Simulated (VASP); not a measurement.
# Cr (I4/mmm) in VASP: notebook

Runs on Cr. Level: PBEsol. Tasks: single point.

All numbers are computed with VASP 6.6.1; they aren't measurements. Logs are shortened: lines on timing, memory, paths and dates and some standing lists are left out, and cuts for length are marked.

### 1 The cell of the first run

The structure is tetragonal, space group I4/mmm (No. 139). Conventional cell: a = 2.983 Å, b = 2.983 Å, c = 2.713 Å, α = 90.00°, β = 90.00°, γ = 90.00°. Cr (site symmetry 4/mmm) has 14 Cr at 2.51 to 2.98 Å within 3.3 Å.

### 2 Single point, PBEsol (biaxial strain in the a-b plane: +6.0 %)

File INCAR:

```
PREC     = Accurate       # precision mode
ENCUT    = 520            # plane-wave cutoff, eV
EDIFF    = 1E-6           # SCF threshold, eV
ISMEAR   = 0              # smearing method
SIGMA    = 0.1            # smearing width, eV
LREAL    = F              # projectors in reciprocal space
LASPH    = T              # aspherical terms in the spheres
NELM     = 100            # most SCF steps
ALGO     = Normal         # electronic algorithm
ISIF     = 2              # what is computed and relaxed
LWAVE    = F              # write WAVECAR
LCHARG   = F              # write CHGCAR
GGA      = PS             # functional
NBANDS   = 19             # bands
```

File KPOINTS:

```
regular mesh
0
Gamma
  14 14 14
```

File POSCAR:

```
Cr
1.0
    2.9831460502      0.0000000000      0.0000000000
    0.0000000000      2.9831460502      0.0000000000
    0.0000000000      0.0000000000      2.7129743324
Cr
2
Direct
    0.0000000000      0.0000000000      0.0000000000
    0.5000000000      0.5000000000      0.5000000000
```

Potentials or basis: VASP PAW PBE potentials, release 64 (Cr_pv).

The run is started by

```
> cat potpaw_PBE.64/Cr_pv/POTCAR > POTCAR
> mpirun -np 1 vasp_std > vasp.out
```

OUTCAR:

```text
PREC = Accurate
   ENCUT = 520
   EDIFF = 1E-6
   ISMEAR = 0
   LREAL = F
   LASPH = T
   NELM = 100
   ISIF = 2
   GGA = PS

 ion  position               nearest neighbor table
   1  0.000  0.000  0.000-   2 2.51   2 2.51   2 2.51   2 2.51   2 2.51   2 2.51   2 2.51   2 2.51

   2  0.500  0.500  0.500-   1 2.51   1 2.51   1 2.51   1 2.51   1 2.51   1 2.51   1 2.51   1 2.51

  LATTYP: Found a simple tetragonal cell.
 ALAT       =     2.9831460502
 C/A-ratio  =     0.9094339622

  Lattice vectors:

 A1 = (   2.9831460502,   0.0000000000,   0.0000000000)
 A2 = (   0.0000000000,   2.9831460502,   0.0000000000)
 A3 = (   0.0000000000,   0.0000000000,   2.7129743324)

Analysis of symmetry for initial positions (statically):
=====================================================================
 Subroutine PRICEL returns following result:

  LATTYP: Found a body centered tetragonal cell.
 ALAT       =     2.9831460502
 C/A-ratio  =     0.9094339622

  Lattice vectors:

 A1 = (  -1.4915730251,  -1.4915730251,  -1.3564871662)
 A2 = (   1.4915730251,   1.4915730251,  -1.3564871662)
 A3 = (   1.4915730251,  -1.4915730251,   1.3564871662)

   2 primitive cells build up your supercell.

 Routine SETGRP: Setting up the symmetry group for a
 simple tetragonal supercell.

 Subroutine GETGRP returns: Found 16 space group operations
 (whereof 16 operations were pure point group operations)
 out of a pool of 16 trial point group operations.

The static configuration has the point symmetry D_4h.

Analysis of symmetry for dynamics (positions and initial velocities):
=====================================================================
 Subroutine PRICEL returns following result:

  LATTYP: Found a body centered tetragonal cell.
 ALAT       =     2.9831460502
 C/A-ratio  =     0.9094339622

  Lattice vectors:

 A1 = (  -1.4915730251,  -1.4915730251,  -1.3564871662)
 A2 = (   1.4915730251,   1.4915730251,  -1.3564871662)
 A3 = (   1.4915730251,  -1.4915730251,   1.3564871662)

   2 primitive cells build up your supercell.

 Routine SETGRP: Setting up the symmetry group for a
 simple tetragonal supercell.

 Subroutine GETGRP returns: Found 16 space group operations
 (whereof 16 operations were pure point group operations)
 out of a pool of 16 trial point group operations.

The dynamic configuration has the point symmetry D_4h.

 Subroutine INISYM returns: Found 16 space group operations
 (whereof 16 operations are pure point group operations),
 and found     2 'primitive' translations

----------------------------------------------------------------------------------------

                                     Primitive cell

  volume of cell :      12.0716

  direct lattice vectors                    reciprocal lattice vectors
    -1.491573025 -1.491573025 -1.356487166    -0.000000000 -0.335216574 -0.368599138
     1.491573025  1.491573025 -1.356487166     0.335216574  0.000000000 -0.368599138
     1.491573025 -1.491573025  1.356487166     0.335216574 -0.335216574  0.000000000

  length of vectors
     2.507914993  2.507914993  2.507914993     0.498232352  0.498232352  0.474067826

  position of ions in fractional coordinates (direct lattice)
     0.000000000  0.000000000  0.000000000

  ion indices of the primitive-cell ions
   primitive index   ion index
                 1           1

----------------------------------------------------------------------------------------

 KPOINTS: regular mesh

Automatic generation of k-mesh.
 Grid dimensions read from file:
 generate k-points for:   14   14   14

 Generating k-lattice:

  Cartesian coordinates                     Fractional coordinates (reciprocal lattice)
     0.023944041  0.000000000  0.000000000     0.071428571  0.000000000  0.000000000
     0.000000000  0.023944041  0.000000000     0.000000000  0.071428571  0.000000000
     0.000000000  0.000000000  0.026328510     0.000000000  0.000000000  0.071428571

  Length of vectors
     0.023944041  0.023944041  0.026328510

  Shift w.r.t. Gamma in fractional coordinates (k-lattice)
     0.000000000  0.000000000  0.000000000

 Subroutine IBZKPT returns following result:
 ===========================================

 Found    288 irreducible k-points:

 Following reciprocal coordinates:
            Coordinates               Weight
  0.000000  0.000000  0.000000      1.000000
  0.071429  0.000000  0.000000      4.000000
  0.142857  0.000000  0.000000      4.000000
  0.214286  0.000000  0.000000      4.000000
  0.285714  0.000000  0.000000      4.000000
  0.357143  0.000000  0.000000      4.000000
[... 16 lines left out ...]
  0.285714  0.214286  0.000000      8.000000
  0.357143  0.214286  0.000000      8.000000
 [... further k-points ...]
   k-points           NKPTS =    288   k-points in BZ     NKDIM =    288   number of bands    NBANDS=     19
   number of dos      NEDOS =    301   number of ions     NIONS =      2
   total plane-waves  NPLWV =  11520
   dimension x,y,z NGX =    24 NGY =   24 NGZ =   20
   dimension x,y,z NGXF=    48 NGYF=   48 NGZF=   40
   ions per type =               2
   NGX,Y,Z   is equivalent  to a cutoff of  13.37, 13.37, 12.26 a.u.
   NGXF,Y,Z  is equivalent  to a cutoff of  26.75, 26.75, 24.51 a.u.
 SYSTEM =  unknown system
   PREC   = accura    normal or accurate (medium, high low for compatibility)
   ISTART =      0    job   : 0-new  1-cont  2-samecut
   ICHARG =      2    charge: 1-file 2-atom 10-const
   ISPIN  =      1    spin polarized calculation?
   LNONCOLLINEAR =      F non collinear calculations
   LSORBIT =      F    spin-orbit coupling
   LASPH  =      T    aspherical Exc in radial PAW
   ENCUT  =  520.0 eV  38.22 Ry    6.18 a.u.   5.55  5.55  5.04*2*pi/ulx,y,z
   NELM   =    100;   NELMIN=  2; NELMDL= -5     # of ELM steps
   EDIFF  = 0.1E-05   stopping-criterion for ELM
   LREAL  =      F    real-space projection
   EDIFFG = 0.1E-04   stopping-criterion for IOM
   NSW    =      0    number of steps for IOM
   IBRION =     -1    ionic relax: 0-MD 1-quasi-New 2-CG
   NFREE  =      0    steps in history (QN), initial steepest desc. (CG)
   ISIF   =      2    stress and relaxation
   ISYM   =      2    0-nonsym 1-usesym 2-fastsym
   POTIM  = 0.5000    time-step for ionic-motion
   TEBEG  =    0.0;   TEEND  =   0.0 temperature during run
   PSTRESS=    0.0 pullay stress
   NELECT =      24.0000    total number of electrons
   NUPDOWN=      -1.0000    fix difference up-down
   EMIN   =  10.00;   EMAX   =-10.00  energy-range for DOS
   EFERMI =   0.00;   METHOD = LEGACY
   ISMEAR =     0;   SIGMA  =   0.10  broadening in eV -4-tet -1-fermi 0-gaus
   EFERMI_NEDOS =   21; number of points for ismear=-14 and -15
   IALGO  =     38    algorithm
   IMIX   =      4    mixing-type and parameters
     AMIX     =   0.40;   BMIX     =  1.00
     AMIX_MAG =   1.60;   BMIX_MAG =  1.00
  volume/ion in A,a.u.               =      12.07        81.46
  Fermi-wavevector in a.u.,A,eV,Ry     =   1.633856  3.087539 36.320537  2.669484
  Thomas-Fermi vector in A             =   2.725591
   LORBIT       =      0    0 simple, 1 ext, 2 COOP (PROOUT), +10 PAW based schemes
   GGA     = PS    functional components
   LHFCALC =     F    Hartree Fock is set to
   AEXX    =    0.0000 exact exchange contribution
   IVDW    =     0    specifies the selected vdW correction
   LEPSILON=     F    determine dielectric tensor
   LRPA    =     F    only Hartree local field effects (RPA)
 non-spin polarized calculation
 Gauss-broadening in eV      SIGMA  =   0.10
  energy-cutoff  :      520.00
  volume of cell :       24.14
 maximum number of plane-waves:       674
 NGX is ok and might be reduce to    24
   NGX = 11   NGY = 11   NGZ = 11

 number of electron      23.9999993 magnetization

 Free energy of the ion-electron system (eV)
  ---------------------------------------------------
  ext. energy  EPLUGINS =         0.00000000
  ---------------------------------------------------
  free energy    TOTEN  =       -20.22235980 eV

  energy without entropy =      -20.21248788  energy(sigma->0) =      -20.21742384

 E-fermi :  10.1966     XC(G=0): -13.5746

 val. band max:       10.1939752196   @ k =   0.2857   0.0714   0.0714
 cond. band min:      10.1986415104   @ k =   0.2857   0.1429   0.0000
 fundamental gap:      0.0046662908
 Fermi energy:        10.1966421211

 k-point     1 :       0.0000    0.0000    0.0000
  band No.  band energies     occupation
      1     -33.0376      2.00000
      2     -33.0376      2.00000
      3     -32.8299      2.00000
      4     -32.4418      2.00000
      5     -32.4418      2.00000
      6     -32.3766      2.00000
[... 11 lines left out ...]
     18      17.2793      0.00000
     19      17.2811      0.00000

 k-point     2 :       0.0714    0.0000    0.0000
  band No.  band energies     occupation
      1     -33.0355      2.00000
      2     -33.0299      2.00000
      3     -32.8240      2.00000
      4     -32.4549      2.00000
      5     -32.4490      2.00000
      6     -32.3820      2.00000
[... 11 lines left out ...]
     18      17.2791      0.00000
     19      17.2811      0.00000

 k-point     3 :       0.1429    0.0000    0.0000
  band No.  band energies     occupation
      1     -33.0284      2.00000
      2     -33.0073      2.00000
      3     -32.8065      2.00000
      4     -32.4926      2.00000
      5     -32.4704      2.00000
      6     -32.3980      2.00000
[... 11 lines left out ...]
     18      17.2756      0.00000
     19      17.2810      0.00000

 k-point     4 :       0.2143    0.0000    0.0000
  band No.  band energies     occupation
      1     -33.0145      2.00000
      2     -32.9709      2.00000
      3     -32.7784      2.00000
      4     -32.5506      2.00000
      5     -32.5050      2.00000
      6     -32.4239      2.00000
[... 11 lines left out ...]
     18      16.2316      0.00000
     19      17.2816      0.00000

 k-point     5 :       0.2857    0.0000    0.0000
  band No.  band energies     occupation
      1     -32.9915      2.00000
      2     -32.9228      2.00000
      3     -32.7414      2.00000
      4     -32.6225      2.00000
      5     -32.5511      2.00000
      6     -32.4586      2.00000
[... 11 lines left out ...]
     18      14.8546      0.00000
     19      17.2808      0.00000

 k-point     6 :       0.3571    0.0000    0.0000
  band No.  band energies     occupation
      1     -32.9571      2.00000
      2     -32.8654      2.00000
      3     -32.7008      2.00000
      4     -32.6973      2.00000
      5     -32.6067      2.00000
      6     -32.5005      2.00000
[... 11 lines left out ...]
     18      13.6511      0.00000
     19      17.2806      0.00000

 k-point     7 :       0.4286    0.0000    0.0000
  band No.  band energies     occupation
      1     -32.9097      2.00000
      2     -32.8018      2.00000
      3     -32.7784      2.00000
      4     -32.6691      2.00000
      5     -32.6486      2.00000
      6     -32.5477      2.00000
[... 11 lines left out ...]
     18      12.7365      0.00000
     19      17.2806      0.00000

 k-point     8 :       0.5000    0.0000    0.0000
  band No.  band energies     occupation
      1     -32.8495      2.00000
      2     -32.8495      2.00000
      3     -32.7352      2.00000
      4     -32.7352      2.00000
      5     -32.5979      2.00000
      6     -32.5979      2.00000
[... 256 lines left out ...]
 k-point    20 :       0.4286    0.1429    0.0000
  band No.  band energies     occupation
      1     -33.0383      2.00000
      2     -32.9216      2.00000
      3     -32.6753      2.00000
      4     -32.6420      2.00000
      5     -32.5544      2.00000
      6     -32.5510      2.00000
[... 11 lines left out ...]
     18      12.9606      0.00000
     19      17.2804      0.00000

 k-point    21 :       0.5000    0.1429    0.0000
  band No.  band energies     occupation
      1     -32.9875      2.00000
      2     -32.9875      2.00000
      3     -32.6123      2.00000
      4     -32.6123      2.00000
      5     -32.5962      2.00000
      6     -32.5962      2.00000
[... 11 lines left out ...]
     18      12.2257      0.00000
     19      17.2804      0.00000

 k-point    22 :       0.2143    0.2143    0.0000
  band No.  band energies     occupation
      1     -33.1208      2.00000
      2     -32.8000      2.00000
      3     -32.7636      2.00000
      4     -32.7372      2.00000
      5     -32.4599      2.00000
      6     -32.4312      2.00000
[... 11 lines left out ...]
     18      16.5495      0.00000
     19      17.2777      0.00000

 k-point    23 :       0.2857    0.2143    0.0000
  band No.  band energies     occupation
      1     -33.1361      2.00000
      2     -32.8527      2.00000
      3     -32.7321      2.00000
      4     -32.7076      2.00000
      5     -32.4865      2.00000
      6     -32.4371      2.00000
[... 11 lines left out ...]
     18      15.5094      0.00000
     19      17.2789      0.00000

 k-point    24 :       0.3571    0.2143    0.0000
  band No.  band energies     occupation
      1     -33.1339      2.00000
      2     -32.9374      2.00000
      3     -32.6727      2.00000
      4     -32.6652      2.00000
      5     -32.5187      2.00000
      6     -32.4595      2.00000
[... 11 lines left out ...]
     18      14.2521      0.00000
     19      17.2797      0.00000

 [... further k-points ...]
[... 5 lines left out ...]
  --------------------------------------------------------------------------------------
  -------------------------------------------------------------------------------------
  Total       -4.1899313     -4.1899313      0.2446913      0.0000000      0.0000000     -0.0000000
  in kB     -278.0499123   -278.0499123     16.2380706      0.0000000      0.0000000     -0.0000000
  external PRESSURE =    -179.9539180 kB  Pullay stress =       0.0000000 kB

 VOLUME and BASIS-vectors are now :
 -----------------------------------------------------------------------------
  energy-cutoff  :      520.00
  volume of cell :       24.14
      direct lattice vectors                 reciprocal lattice vectors
     2.983146050  0.000000000  0.000000000     0.335216574  0.000000000  0.000000000
     0.000000000  2.983146050  0.000000000     0.000000000  0.335216574  0.000000000
     0.000000000  0.000000000  2.712974332     0.000000000  0.000000000  0.368599138

 POSITION                                       TOTAL-FORCE (eV/Angst)
 -----------------------------------------------------------------------------------
      0.00000      0.00000      0.00000        -0.000000     -0.000000     -0.000000
      1.49157      1.49157      1.35649         0.000000      0.000000      0.000000
 -----------------------------------------------------------------------------------
    total drift:                                0.000000      0.000000     -0.000000

  FREE ENERGIE OF THE ION-ELECTRON SYSTEM (eV)
  ---------------------------------------------------
  free  energy   TOTEN  =       -20.2223598046 eV

  energy  without entropy=      -20.2124878830  energy(sigma->0) =      -20.21742384
```

It took 44 s on 1 thread of Intel Xeon Platinum 8488C (Sapphire Rapids), shared host; peak memory 0.22 GiB.

Results:

```yaml
Free_energy: -20.2224 eV
Pressure: -18.0 GPa
Band_gap_on_the_k_mesh: zero (band 12 reaches 11.21 eV, above the bottom of band 13 at 9.53 eV)
```

Levels at points of the mesh, in eV from the Fermi level:
```
           k point  band 10  band 11  band 12  band 13  band 14  band 15
(0.00, 0.00, 0.00)    -1.31    -0.52    -0.52     0.60     1.41     2.29
(0.50, 0.00, 0.00)    -1.80    -0.52    -0.52     0.10     0.10     0.82
(0.50, 0.50, 0.00)    -1.65     0.48     0.48     0.51     0.51     1.13
(0.00, 0.00, 0.50)    -1.49    -0.67    -0.67    -0.67    -0.67     0.50
(0.50, 0.00, 0.50)    -2.56     1.02     1.02     1.35     1.35     1.83
(0.50, 0.50, 0.50)    -2.35    -1.93    -1.93     1.24     1.24     1.66
```

Caveat: the cell differs from its parent crystal (biaxial strain in the a-b plane: +6.0 %); the PAW data sets were made with another functional, which shifts forces and pressure a little; the run has no spin polarisation.

### 3 Single point, PBEsol (biaxial strain in the a-b plane: +6.0 %, then relaxed in part)

File INCAR:

```
SYSTEM = Cr
PREC = Accurate ; ENCUT = 520
EDIFF = 1E-7 ; ISMEAR = 0
SIGMA = 0.1 ; LREAL = .False.
LASPH = .True. ; NELM = 80
ALGO = Normal ; ISIF = 2
LWAVE = .False. ; LCHARG = .True.
GGA = PS ; LELF = .True.
LVHAR = .True. ; NBANDS = 19
```

File KPOINTS:

```
Automatic mesh
0
Gamma
  14 14 14
  0 0 0
```

Changes to POSCAR since step 2:

```diff
@@ -4,3 +4,3 @@
     0.0000000000      2.9831460502      0.0000000000
-    0.0000000000      0.0000000000      2.7129743324
+    0.0000000000      0.0000000000      2.7270322517
 Cr
```

Potentials or basis: VASP PAW PBE potentials, release 64 (Cr_pv).

The run is started by

```
> cat potpaw_PBE.64/Cr_pv/POTCAR > POTCAR
> mpirun -np 1 vasp_std > vasp.out
```

Wall time 51 s (1 thread of Intel Xeon Platinum 8488C (Sapphire Rapids), shared host); peak memory 0.22 GiB.

It converged, with:

- Free energy: -20.2228 eV
- Pressure: -19.1 GPa
- Band gap on the k mesh: zero (band 12 reaches 11.14 eV, above the bottom of band 13 at 9.48 eV)

Stress tensor (GPa, compression positive):
```
-28.38   0.00   0.00
  0.00 -28.38   0.00
  0.00   0.00  -0.60
```

Levels at points of the mesh, in eV from the Fermi level:
| k point | band 9 | band 10 | band 11 | band 12 | band 13 | band 14 | band 15 | band 16 |
| --- | --- | --- | --- | --- | --- | --- | --- | --- |
| (0.00, 0.00, 0.00) | -3.90 | -1.28 | -0.54 | -0.54 | 0.62 | 1.38 | 2.28 | 2.28 |
| (0.50, 0.00, 0.00) | -1.78 | -1.78 | -0.51 | -0.51 | 0.07 | 0.07 | 0.80 | 0.80 |
| (0.50, 0.50, 0.00) | -1.68 | -1.68 | 0.50 | 0.50 | 0.53 | 0.53 | 1.13 | 1.13 |
| (0.00, 0.00, 0.50) | -1.49 | -1.49 | -0.65 | -0.65 | -0.65 | -0.65 | 0.50 | 0.50 |
| (0.50, 0.00, 0.50) | -2.53 | -2.53 | 1.02 | 1.02 | 1.31 | 1.31 | 1.79 | 1.79 |
| (0.50, 0.50, 0.50) | -2.33 | -2.33 | -1.94 | -1.94 | 1.24 | 1.24 | 1.63 | 1.63 |

Caveat: the cell differs from its parent crystal (biaxial strain in the a-b plane: +6.0 %, then relaxed in part); the PAW data sets were made with another functional, which shifts forces and pressure a little; the run has no spin polarisation. Spin polarisation is off, so any magnetic state and its effect on volume and gap are missing.
